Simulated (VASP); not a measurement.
Crystal: ZnS.

```
CELL_PARAMETERS angstrom
3.84807 0.00000 0.00000
-1.92403 3.33252 0.00000
0.00000 0.00000 25.16413
ATOMIC_POSITIONS crystal
Zn 0.33333 0.66667 0.12516
Zn 0.00000 0.00000 0.00026
Zn 0.66667 0.33333 0.62483
Zn 0.66667 0.33333 0.87519
Zn 0.00000 0.00000 0.74991
Zn 0.33333 0.66667 0.49992
Zn 0.00000 0.00000 0.37500
Zn 0.66667 0.33333 0.25008
S 0.66667 0.33333 0.34376
S 0.66667 0.33333 0.71850
S 0.33333 0.66667 0.21884
S 0.00000 0.00000 0.84375
S 0.66667 0.33333 0.96900
S 0.00000 0.00000 0.09392
S 0.33333 0.66667 0.59360
S 0.00000 0.00000 0.46868
```

- Program: VASP 6.6.1
- Task: relaxation of cell and atoms
- Functional: LDA
- Potentials or basis: VASP PAW LDA potentials, release 64 (Zn, S)
- Cutoff: 600 eV
- k mesh: 9 × 9 × 2
- Occupations: gaussian, width 0.02 eV
- Spin: no spin polarisation

At the start: pressure -5.8 GPa; volume 20.17 Å³/atom.

Task: How do energy, volume and symmetry change on relaxing?

Result: Over 8 steps the energy falls by 29.6 meV/atom and the volume is 18.63 Å³/atom (-7.6 %); space group P3m1 (No. 156, to 0.1 Å) before and after.

Step by step:
```
step  energy change (eV)  largest force (eV/Å)  pressure (GPa)  volume (Å³)
   1              0.0000                0.0069           -5.76       322.70
   2             -0.4101                0.0161            2.45       289.98
   3             -0.4728                0.0085           -0.03       298.07
   4             -0.4725                0.0097            0.13       297.59
   5             -0.4728                0.0052           -0.01       298.21
   6             -0.4728                0.0058           -0.01       298.18
   7             -0.4728                0.0063            0.00       298.16
   8             -0.4728                0.0040           -0.02       298.16
```

Final structure:
```
CELL_PARAMETERS angstrom
3.74769 0.00000 0.00000
-1.87384 3.24559 0.00000
0.00000 0.00000 24.51268
ATOMIC_POSITIONS crystal
Zn 0.33333 0.66667 0.12517
Zn 0.00000 0.00000 0.00029
Zn 0.66667 0.33333 0.62484
Zn 0.66667 0.33333 0.87520
Zn 0.00000 0.00000 0.74990
Zn 0.33333 0.66667 0.49993
Zn 0.00000 0.00000 0.37501
Zn 0.66667 0.33333 0.25009
S 0.66667 0.33333 0.34375
S 0.66667 0.33333 0.71849
S 0.33333 0.66667 0.21883
S 0.00000 0.00000 0.84373
S 0.66667 0.33333 0.96899
S 0.00000 0.00000 0.09392
S 0.33333 0.66667 0.59359
S 0.00000 0.00000 0.46867
```

The LDA cell relaxation behind this (16 atoms in its input) took 22 min of wall time on one NVIDIA H100 GPU, with one MPI rank of AMD EPYC 7R13 (Zen 3). Command: `mpirun -np 1 vasp_std > vasp.out`. The host and GPU were shared with other jobs.
